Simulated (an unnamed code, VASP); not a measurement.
**ZnCd3SO in VASP and in the unnamed code**

INCAR

```
SYSTEM = ZnCd3SO
PREC = Accurate
ENCUT = 520
EDIFF = 1E-7
ISMEAR = 0
SIGMA = 0.1
LREAL = .False.
LASPH = .True.
NELM = 60
ALGO = Normal
ISIF = 2
LWAVE = .False.
LCHARG = .True.
GGA = PE
LELF = .True.
LVHAR = .True.
NBANDS = 39
```

Contents of KPOINTS:

```
Automatic mesh
0
Gamma
  4 4 4
  0 0 0
```

Contents of POSCAR:

```
ZnCd3SO
1.0
    5.2482092100      0.0000000000      0.0000000000
    0.0000000000      5.2482092100      0.0000000000
    0.0000000000      0.0000000000      5.2792352700
Zn Cd S O
1 3 1 1
Direct
    0.0000000000      0.0000000000      0.5000000000
    0.0000000000      0.5000000000      0.5000000000
    0.5000000000      0.0000000000      0.5000000000
    0.0000000000      0.0000000000      0.0000000000
    0.5000000000      0.5000000000      0.5000000000
    0.5000000000      0.5000000000      0.0000000000
```

Input for the unnamed code:

```yaml
crystal:
  lattice:
    - [5.24820921, 0.0, 0.0]
    - [0.0, 5.24820921, 0.0]
    - [0.0, 0.0, 5.27923527]
  atoms:
    - { symbol: Zn, position: [0.0, 0.0, 0.5] }
    - { symbol: Cd, position: [0.0, 0.5, 0.5] }
    - { symbol: Cd, position: [0.5, 0.0, 0.5] }
    - { symbol: Cd, position: [0.0, 0.0, 0.0] }
    - { symbol: S, position: [0.5, 0.5, 0.5] }
    - { symbol: O, position: [0.5, 0.5, 0.0] }
basis:
  ecutwfc: 420
kpoints:
  mp_grid: { grid: [4, 4, 4] }
hamiltonian:
  xc: pbe
scf:
  occupations: { method: gaussian, width: 0.1 }
  lower_state_search: "off"
output:
  forces: true
  stress: true
  eigenvalues: true
```

Alike in both runs: task single point; functional PBE; k mesh 4 × 4 × 4; occupations gaussian, width 0.1 eV; no spin polarisation.

```csv
,VASP,unnamed code
version,VASP 6.6.1,unnamed code
potentials or method,"VASP PAW PBE potentials, release 64 (Zn, Cd, S, O)","scalar-relativistic, plane waves, PAW"
plane-wave cutoff (eV),520,420
valence electrons in the cell,60,84
```

|  | VASP | unnamed code | unnamed code less VASP |
| --- | --- | --- | --- |
| gap on the k mesh at the Fermi level (eV) | none | none | - |
| pressure (GPa) | -0.6 | -0.8 | -0.24 |
| traceless stress, the component that is largest in VASP (GPa) | -6.12 | -6.01 | +0.110 |

A gap of «none» marks a metal or a gap that the smearing closes. VASP's potentials hold 60 valence electrons a cell and the unnamed code's 84, so a difference there can come from the potentials and not from the codes.

How long it took:

|  | VASP | unnamed code |
| --- | --- | --- |
| wall time | not given | 4.2 s |
| run on | 1 core | 1 thread |
| processor | Intel Xeon 6975P-C (Granite Rapids) | Intel Xeon 6975P-C (Granite Rapids) |
| launch command | `mpirun -np 1 vasp_std > vasp.out` | `dft run input.yaml --threads 1 --pin off --max-ram 2560MiB --backend cpu --events-out ev --progress --plain --runs-dir out` |

Each run was timed once on a shared host, so it is rough. A time includes anything else that the run computed. The unnamed code was a development build.
